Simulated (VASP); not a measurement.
# CuI (P1) in VASP: relaxation of cell and atoms with PBE

Aim: the relaxation of cell and atoms of CuI with PBE.

All numbers are computed with VASP 6.6.1; they aren't measurements. Logs are shortened: lines on timing, memory, paths and dates and some standing lists are left out, and cuts for length are marked.

## 1. The cell of the first run

The typed cell holds 12 atoms: a = 7.405 Å, b = 7.643 Å, c = 7.540 Å, α = 90.74°, β = 89.67°, γ = 89.51°.

## 2. Relaxation of cell and atoms, PBE

File INCAR:

```
  PREC = Accurate
  ENCUT = 600
  EDIFF = 1E-6
  ISMEAR = 0
  SIGMA = 0.1
  LREAL = False
  LASPH = True
  NELM = 60
  ALGO = Normal
  ISIF = 3
  LWAVE = False
  LCHARG = False
  GGA = PE
  IBRION = 2
  NSW = 80
  EDIFFG = -0.025
```

File KPOINTS:

```
regular mesh
0
Gamma
  2 2 2
```

File POSCAR:

```
CuI
1.0
    7.4048476895      0.0321075131      0.0216943891
    0.0321075131      7.6427056966     -0.0492361210
    0.0216943891     -0.0492361210      7.5397529683
Cu I
6 6
Direct
    0.7564791011      0.5119012139     -0.0057283748
    0.5027901245     -0.0020587188      0.7448448372
   -0.0092903172      0.7512057660      0.5052732059
    0.0027169543      0.2539081206      0.4900238078
    0.2592722607      0.4870304941     -0.0028774608
    0.4987295413     -0.0015976157      0.2544856870
    0.5037111806      0.7575502124      0.0044495443
    0.7387595810      0.0040017165      0.5004214041
   -0.0100278445      0.4989602654      0.7546729808
    0.2517968029     -0.0054221704      0.5017634305
    0.0041458000      0.4990978719      0.2524324551
    0.5009168153      0.2454228440      0.0002384830
```

Potentials or basis: VASP PAW PBE potentials, release 64 (Cu, I).

Launch:

```sh
> cat potpaw_PBE.64/Cu/POTCAR potpaw_PBE.64/I/POTCAR > POTCAR
> mpirun -np 1 vasp_std > vasp.out
```

OUTCAR:

```text
PREC = Accurate
   ENCUT = 600
   EDIFF = 1E-6
   ISMEAR = 0
   LREAL = False
   LASPH = True
   NELM = 60
   ISIF = 3
   GGA = PE
   IBRION = 2
   NSW = 80
   EDIFFG = -0.025

 ion  position               nearest neighbor table
   1  0.756  0.512  0.994-   9 2.49   7 2.64  11 2.68  12 2.79
   2  0.503  0.998  0.745-   8 2.53  10 2.62  12 2.68   7 2.70
   3  0.991  0.751  0.505-   8 2.68  11 2.69  10 2.69   9 2.71
   4  0.003  0.254  0.490-  11 2.61  10 2.70   9 2.72   8 2.75
   5  0.259  0.487  0.997-  12 2.56  11 2.69   9 2.71   7 2.76
   6  0.499  0.998  0.254-   8 2.58  10 2.60   7 2.62  12 2.71
   7  0.504  0.758  0.004-   6 2.62   1 2.64   2 2.70   5 2.76
   8  0.739  0.004  0.500-   2 2.53   6 2.58   3 2.68   4 2.75
   9  0.990  0.499  0.755-   1 2.49   3 2.71   5 2.71   4 2.72
  10  0.252  0.995  0.502-   6 2.60   2 2.62   3 2.69   4 2.70
  11  0.004  0.499  0.252-   4 2.61   1 2.68   5 2.69   3 2.69
  12  0.501  0.245  0.000-   5 2.56   2 2.68   6 2.71   1 2.79

  LATTYP: Found a triclinic cell.
 ALAT       =    13.1114827565
 B/A-ratio  =     1.2754857661
 C/A-ratio  =     0.5750642454
 COS(alpha) =     0.0008054489
 COS(beta)  =     0.5793551244
 COS(gamma) =     0.7736065924

  Lattice vectors:

 A1 = (   7.4152608135,   7.7240493307,  -7.5672947002)
 A2 = (  14.8418028921,   7.7069207228,  -0.0058473428)
 A3 = (  -0.0216943891,   0.0492361210,  -7.5397529683)

Analysis of symmetry for initial positions (statically):
=====================================================================
 Subroutine PRICEL returns:
 Original cell was already a primitive cell.

 Routine SETGRP: Setting up the symmetry group for a
 triclinic supercell.

 Subroutine GETGRP returns: Found  1 space group operations
 (whereof  1 operations were pure point group operations)
 out of a pool of  2 trial point group operations.

The static configuration has the point symmetry C_1 .

Analysis of symmetry for dynamics (positions and initial velocities):
=====================================================================
 Subroutine PRICEL returns:
 Original cell was already a primitive cell.

 Routine SETGRP: Setting up the symmetry group for a
 triclinic supercell.

 Subroutine GETGRP returns: Found  1 space group operations
 (whereof  1 operations were pure point group operations)
 out of a pool of  2 trial point group operations.

The dynamic configuration has the point symmetry C_1 .

 Subroutine INISYM returns: Found  1 space group operations
 (whereof  1 operations are pure point group operations),
 and found     1 'primitive' translations

----------------------------------------------------------------------------------------

                                     Primitive cell

  volume of cell :     426.6684

  direct lattice vectors                    reciprocal lattice vectors
     7.404847690  0.032107513  0.021694389     0.135050287 -0.000569883 -0.000392306
     0.032107513  7.642705697 -0.049236121    -0.000569883  0.130851624  0.000856127
     0.021694389 -0.049236121  7.539752968    -0.000392306  0.000856127  0.132637060

  length of vectors
     7.404949078  7.642931732  7.539944938     0.135052060  0.130855665  0.132640403

  position of ions in fractional coordinates (direct lattice)
     0.756479101  0.511901214  0.994271625
     0.502790125  0.997941281  0.744844837
     0.990709683  0.751205766  0.505273206
     0.002716954  0.253908121  0.490023808
     0.259272261  0.487030494  0.997122539
     0.498729541  0.998402384  0.254485687
     0.503711181  0.757550212  0.004449544
     0.738759581  0.004001716  0.500421404
     0.989972155  0.498960265  0.754672981
     0.251796803  0.994577830  0.501763430
     0.004145800  0.499097872  0.252432455
     0.500916815  0.245422844  0.000238483

  ion indices of the primitive-cell ions
   primitive index   ion index
                 1           1
                 2           2
                 3           3
                 4           4
                 5           5
                 6           6
                 7           7
                 8           8
                 9           9
                10          10
                11          11
                12          12

----------------------------------------------------------------------------------------

 KPOINTS: regular mesh

Automatic generation of k-mesh.
 Grid dimensions read from file:
 generate k-points for:    2    2    2

 Generating k-lattice:

  Cartesian coordinates                     Fractional coordinates (reciprocal lattice)
     0.067525144 -0.000284941 -0.000196153     0.500000000  0.000000000 -0.000000000
    -0.000284941  0.065425812  0.000428064    -0.000000000  0.500000000  0.000000000
    -0.000196153  0.000428064  0.066318530    -0.000000000 -0.000000000  0.500000000

  Length of vectors
     0.067526030  0.065427833  0.066320201

  Shift w.r.t. Gamma in fractional coordinates (k-lattice)
     0.000000000  0.000000000  0.000000000

 Subroutine IBZKPT returns following result:
 ===========================================

 Found      8 irreducible k-points:

 Following reciprocal coordinates:
            Coordinates               Weight
  0.000000  0.000000  0.000000      1.000000
  0.500000 -0.000000 -0.000000      1.000000
 -0.000000  0.500000  0.000000      1.000000
  0.500000  0.500000 -0.000000      1.000000
 -0.000000  0.000000  0.500000      1.000000
  0.500000  0.000000  0.500000      1.000000
 -0.000000  0.500000  0.500000      1.000000
  0.500000  0.500000  0.500000      1.000000
   k-points           NKPTS =      8   k-points in BZ     NKDIM =      8   number of bands    NBANDS=     64
   number of dos      NEDOS =    301   number of ions     NIONS =     12
   total plane-waves  NPLWV = 230400
   dimension x,y,z NGX =    60 NGY =   64 NGZ =   60
   dimension x,y,z NGXF=   120 NGYF=  128 NGZF=  120
   ions per type =               6   6
   NGX,Y,Z   is equivalent  to a cutoff of  13.47, 13.92, 13.23 a.u.
   NGXF,Y,Z  is equivalent  to a cutoff of  26.94, 27.84, 26.46 a.u.
 SYSTEM =  unknown system
   PREC   = accura    normal or accurate (medium, high low for compatibility)
   ISTART =      0    job   : 0-new  1-cont  2-samecut
   ICHARG =      2    charge: 1-file 2-atom 10-const
   ISPIN  =      1    spin polarized calculation?
   LNONCOLLINEAR =      F non collinear calculations
   LSORBIT =      F    spin-orbit coupling
   LASPH  =      T    aspherical Exc in radial PAW
   ENCUT  =  600.0 eV  44.10 Ry    6.64 a.u.  14.79 15.26 15.06*2*pi/ulx,y,z
   NELM   =     60;   NELMIN=  2; NELMDL= -5     # of ELM steps
   EDIFF  = 0.1E-05   stopping-criterion for ELM
   LREAL  =      F    real-space projection
   EDIFFG = -.3E-01   stopping-criterion for IOM
   NSW    =     80    number of steps for IOM
   IBRION =      2    ionic relax: 0-MD 1-quasi-New 2-CG
   NFREE  =      1    steps in history (QN), initial steepest desc. (CG)
   ISIF   =      3    stress and relaxation
   ISYM   =      2    0-nonsym 1-usesym 2-fastsym
   POTIM  = 0.5000    time-step for ionic-motion
   TEBEG  =    0.0;   TEEND  =   0.0 temperature during run
   PSTRESS=    0.0 pullay stress
   NELECT =     108.0000    total number of electrons
   NUPDOWN=      -1.0000    fix difference up-down
   EMIN   =  10.00;   EMAX   =-10.00  energy-range for DOS
   EFERMI =   0.00;   METHOD = LEGACY
   ISMEAR =     0;   SIGMA  =   0.10  broadening in eV -4-tet -1-fermi 0-gaus
   EFERMI_NEDOS =   21; number of points for ismear=-14 and -15
   IALGO  =     38    algorithm
   IMIX   =      4    mixing-type and parameters
     AMIX     =   0.40;   BMIX     =  1.00
     AMIX_MAG =   1.60;   BMIX_MAG =  1.00
  volume/ion in A,a.u.               =      35.56       239.94
  Fermi-wavevector in a.u.,A,eV,Ry     =   1.035585  1.956973 14.591393  1.072437
  Thomas-Fermi vector in A             =   2.169936
   LORBIT       =      0    0 simple, 1 ext, 2 COOP (PROOUT), +10 PAW based schemes
   GGA     = PE    functional components
   LHFCALC =     F    Hartree Fock is set to
   AEXX    =    0.0000 exact exchange contribution
   IVDW    =     0    specifies the selected vdW correction
   LEPSILON=     F    determine dielectric tensor
   LRPA    =     F    only Hartree local field effects (RPA)
 conjugate gradient relaxation of ions
 non-spin polarized calculation
 Gauss-broadening in eV      SIGMA  =   0.10
  energy-cutoff  :      600.00
  volume of cell :      426.67
 maximum number of plane-waves:     14276
 NGX is ok and might be reduce to    60
   NGX = 29   NGY = 31   NGZ = 31

--------------------------------------- Ionic step        1  -------------------------------------------

 number of electron     108.0000019 magnetization

 Free energy of the ion-electron system (eV)
  ---------------------------------------------------
  ext. energy  EPLUGINS =         0.00000000
  ---------------------------------------------------
  free energy    TOTEN  =       -32.08386685 eV

  energy without entropy =      -32.08386685  energy(sigma->0) =      -32.08386685

------------------------ aborting loop because EDIFF is reached ----------------------------------------

  FORCE on cell =-STRESS in cart. coord.  units (eV):
  Direction    XX          YY          ZZ          XY          YZ          ZX
  --------------------------------------------------------------------------------------
  -------------------------------------------------------------------------------------
  Total        2.1273185     -2.0447713      1.3734916     -0.4122753      0.5048691     -1.0134975
  in kB        7.9882681     -7.6782961      5.1575818     -1.5481300      1.8958280     -3.8057721
  external PRESSURE =       1.8225179 kB  Pullay stress =       0.0000000 kB
[... 119 lines left out ...]
  FREE ENERGIE OF THE ION-ELECTRON SYSTEM (eV)
  ---------------------------------------------------
  free  energy   TOTEN  =       -32.2061967459 eV

  energy  without entropy=      -32.2061967459  energy(sigma->0) =      -32.20619675

[... ionic steps 4 to 17 ...]

--------------------------------------- Ionic step       18  -------------------------------------------

 number of electron     108.0000009 magnetization

------------------------ aborting loop because EDIFF is reached ----------------------------------------

  FORCE on cell =-STRESS in cart. coord.  units (eV):
  Direction    XX          YY          ZZ          XY          YZ          ZX
  --------------------------------------------------------------------------------------
  -------------------------------------------------------------------------------------
  Total        0.1560683     -0.0620362      0.0964523     -0.0079972      0.0232517      0.0160014
  in kB        0.5874098     -0.2334919      0.3630272     -0.0301000      0.0875148      0.0602261
  external PRESSURE =       0.2389817 kB  Pullay stress =       0.0000000 kB
[... 77 lines left out ...]
  energy  without entropy=      -32.2462438674  energy(sigma->0) =      -32.24624387

--------------------------------------- Ionic step       20  -------------------------------------------

 number of electron     108.0000011 magnetization

 Free energy of the ion-electron system (eV)
  ---------------------------------------------------
  ext. energy  EPLUGINS =         0.00000000
  ---------------------------------------------------
  free energy    TOTEN  =       -32.24629094 eV

  energy without entropy =      -32.24629094  energy(sigma->0) =      -32.24629094

 E-fermi :   2.9539     XC(G=0):  -7.5256

 val. band max:        2.4548348893   @ k =   0.0000   0.0000   0.0000
 cond. band min:       3.6390645524   @ k =   0.0000   0.0000   0.0000
 fundamental gap:      1.1842296630
 Fermi energy:         2.9539175255

 k-point     1 :       0.0000    0.0000    0.0000
  band No.  band energies     occupation
      1     -11.3361      2.00000
      2     -11.0174      2.00000
      3     -11.0145      2.00000
      4     -10.5648      2.00000
      5     -10.5602      2.00000
      6     -10.5583      2.00000
[... 564 lines left out ...]
  FREE ENERGIE OF THE ION-ELECTRON SYSTEM (eV)
  ---------------------------------------------------
  free  energy   TOTEN  =       -32.2462909388 eV

  energy  without entropy=      -32.2462909388  energy(sigma->0) =      -32.24629094

 reached required accuracy - stopping structural energy minimisation
```

Wall time 1.8 h (1 thread of Intel Xeon Platinum 8488C (Sapphire Rapids), shared host); peak memory 0.69 GiB.

Results:

| Item | Value |
| --- | --- |
| Free energy | -32.2463 eV |
| Relaxed volume | 35.58 Å³/atom |
| Relaxed cell | a = 7.527 Å, b = 7.529 Å, c = 7.535 Å, α = 89.90°, β = 90.22°, γ = 89.73° |
| Space group after relaxing (to 0.1 Å) | C2/c (No. 15) |
| Energy gained by relaxing | 13.5 meV/atom |
| Ionic steps | 20 |
| Pressure after relaxing | -0.1 GPa |
| Largest force after relaxing | 0.025 eV/Å |
| Band gap on the k mesh | 1.18 eV |

Forces on the atoms (eV/Å):
```
Cu  -0.012 -0.006 -0.005
Cu   0.006  0.007 -0.003
Cu   0.018 -0.010 -0.004
Cu  -0.009  0.001  0.009
Cu  -0.010  0.008  0.008
Cu   0.011 -0.006  0.002
I    0.016 -0.011  0.002
I    0.000 -0.005  0.001
I   -0.004  0.009  0.011
I    0.001  0.005 -0.006
I    0.003 -0.002 -0.005
I   -0.020  0.010 -0.011
```

The path:
```csv
step,energy change (eV),largest force (eV/Å),pressure (GPa),volume (Å³)
1,0.0000,0.8713,0.18,426.67
2,-0.1096,0.2636,-0.16,429.13
3,-0.1223,0.2295,-0.25,430.30
4,-0.1390,0.1692,-0.01,426.81
5,-0.1465,0.1192,0.20,423.53
6,-0.1470,0.1149,0.27,422.50
7,-0.1548,0.0655,-0.02,425.25
8,-0.1552,0.0623,-0.02,425.74
9,-0.1551,0.0765,-0.09,426.71
10,-0.1553,0.0647,0.00,426.05
11,-0.1552,0.0719,-0.02,426.45
12,-0.1577,0.0539,-0.06,426.73
13,-0.1587,0.0661,-0.10,427.30
14,-0.1590,0.0538,-0.12,427.11
15,-0.1604,0.0487,0.06,425.16
16,-0.1604,0.0491,0.05,425.20
17,-0.1614,0.0413,0.04,425.43
18,-0.1618,0.0485,0.02,425.68
19,-0.1624,0.0283,-0.01,426.37
20,-0.1624,0.0247,-0.06,427.01
```

Final structure:
```yaml
crystal:
  lattice:
    - [7.52652, 0.01738, -0.01410]
    - [0.01773, 7.52936, 0.00635]
    - [-0.01536, 0.00719, 7.53517]
  atoms:
    - { symbol: Cu, position: [0.75145, 0.50285, 0.00138] }
    - { symbol: Cu, position: [0.50002, 0.00012, 0.75064] }
    - { symbol: Cu, position: [0.99648, 0.75043, 0.50194] }
    - { symbol: Cu, position: [0.00145, 0.25006, 0.49694] }
    - { symbol: Cu, position: [0.25122, 0.49678, 0.99764] }
    - { symbol: Cu, position: [0.49737, 0.99966, 0.25040] }
    - { symbol: I, position: [0.49740, 0.75011, 0.00004] }
    - { symbol: I, position: [0.74928, 0.00227, 0.50024] }
    - { symbol: I, position: [0.99907, 0.49793, 0.74943] }
    - { symbol: I, position: [0.24952, 0.99797, 0.50056] }
    - { symbol: I, position: [0.00252, 0.50209, 0.24984] }
    - { symbol: I, position: [0.50422, 0.24973, 0.00094] }
```

Levels at points of the mesh, in eV from the valence-band top:
```csv
k point,band 51,band 52,band 53,band 54,band 55,band 56,band 57,band 58
"(0.00, 0.00, 0.00)",-1.03,-0.02,-0.02,0.00,1.18,2.28,2.30,2.31
"(0.50, 0.00, 0.00)",-0.60,-0.60,-0.17,-0.17,2.21,2.21,2.74,2.74
"(0.00, 0.50, 0.00)",-0.60,-0.60,-0.17,-0.17,2.21,2.22,2.73,2.73
"(0.50, 0.50, 0.00)",-0.74,-0.70,-0.68,-0.21,2.69,2.71,2.74,2.97
"(0.00, 0.00, 0.50)",-0.60,-0.60,-0.17,-0.17,2.22,2.22,2.73,2.74
"(0.50, 0.00, 0.50)",-0.74,-0.69,-0.69,-0.21,2.70,2.72,2.72,2.97
"(0.00, 0.50, 0.50)",-0.74,-0.69,-0.69,-0.21,2.70,2.72,2.73,2.97
"(0.50, 0.50, 0.50)",-0.91,-0.91,-0.91,-0.90,3.46,3.47,3.48,3.49
```

Caveat: the k points lie up to 0.42 Å⁻¹ apart in the final cell; spin-orbit coupling is left out, which moves the levels of the heavy elements.
